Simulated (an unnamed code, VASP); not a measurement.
**One calculation of CdIr, two programs**

File INCAR:

```
SYSTEM = CdIr
ALGO     = Fast           ! electronic algorithm
EDIFF    = 1E-6           ! SCF threshold, eV
ENCUT    = 520            ! plane-wave cutoff, eV
GGA      = PE             ! functional
ISIF     = 2              ! what is computed and relaxed
ISMEAR   = -1             ! smearing method
LASPH    = .True.         ! aspherical terms in the spheres
LCHARG   = .False.        ! write CHGCAR
LREAL    = .False.        ! projectors in reciprocal space
LWAVE    = .False.        ! write WAVECAR
NBANDS   = 18             ! bands
NELM     = 60             ! most SCF steps
PREC     = Accurate       ! precision mode
SIGMA    = 0.05           ! smearing width, eV
```

The input KPOINTS:

```
k-points
0
Gamma
  8 8 8
  0 0 0
```

POSCAR

```
CdIr
1.0
    3.2839089500      0.0000000000      0.0000000000
    0.0000000000      3.2839089500      0.0000000000
    0.0000000000      0.0000000000      3.3861751100
Cd Ir
1 1
Direct
   -0.0092900000      0.0001120000      0.7417040000
    0.5098100000      0.5029490000      0.0286240000
```

input.yaml

```yaml
crystal:
  lattice:
    - [3.28390895, 0.0, 0.0]
    - [0.0, 3.28390895, 0.0]
    - [0.0, 0.0, 3.38617511]
  atoms:
    - { symbol: Cd, position: [-0.00929, 0.000112, 0.741704] }
    - { symbol: Ir, position: [0.50981, 0.502949, 0.028624] }
kpoints:
  mp_grid: { grid: [8, 8, 8] }
scf:
  occupations: { method: fermi_dirac, width: 0.05 }
hamiltonian:
  xc: pbe
  pseudopotentials: { kind: all_electron, lapw: { basis_error: 0.001 } }
output:
  forces: true
  stress: true
  eigenvalues: true
  populations: true
```

Change from the starting cell: atoms moved at random, drawn with an rms of 0.05 Å.

Alike in both runs: task single point; functional PBE; k mesh 8 × 8 × 8; occupations fermi-dirac, width 0.05 eV; no spin polarisation.

```csv
,VASP,unnamed code
version,VASP 6.6.1,unnamed code
potentials or method,"VASP PAW PBE potentials, release 64 (Cd, Ir), cutoff 520 eV","all-electron LAPW, scalar-relativistic"
```

The unnamed code gave:

* gap on the k mesh at the Fermi level (eV): none
* pressure (GPa): 16.5
* traceless stress, the component that is largest in VASP (GPa): -19.15
* rms of the force components (eV/Å): 2.126

**Question.** Which values does VASP return?

**Answer.** gap on the k mesh at the Fermi level (eV): none; pressure (GPa): 18.0; traceless stress, the component that is largest in VASP (GPa): -19.96; rms of the force components (eV/Å): 2.205.

Atom by atom the forces differ by 0.079 eV/Å (rms over components). A gap of «none» marks a metal or a gap that the smearing closes. The unnamed code ran all-electron here, and VASP with PAW potentials.

Neither program's run includes spin-orbit coupling.

Run times:

- unnamed code: 252 s of wall time on 1 thread of an Arm Neoverse V2, started by `dft run input.yaml --threads 1 --pin off --max-ram 3072MiB --backend cpu --events-out ev --progress --plain --runs-dir out`.

Each run was timed once on a shared host, so it is rough. A time includes anything else that the run computed. The unnamed code was a development build. These times show the scale of the cost.
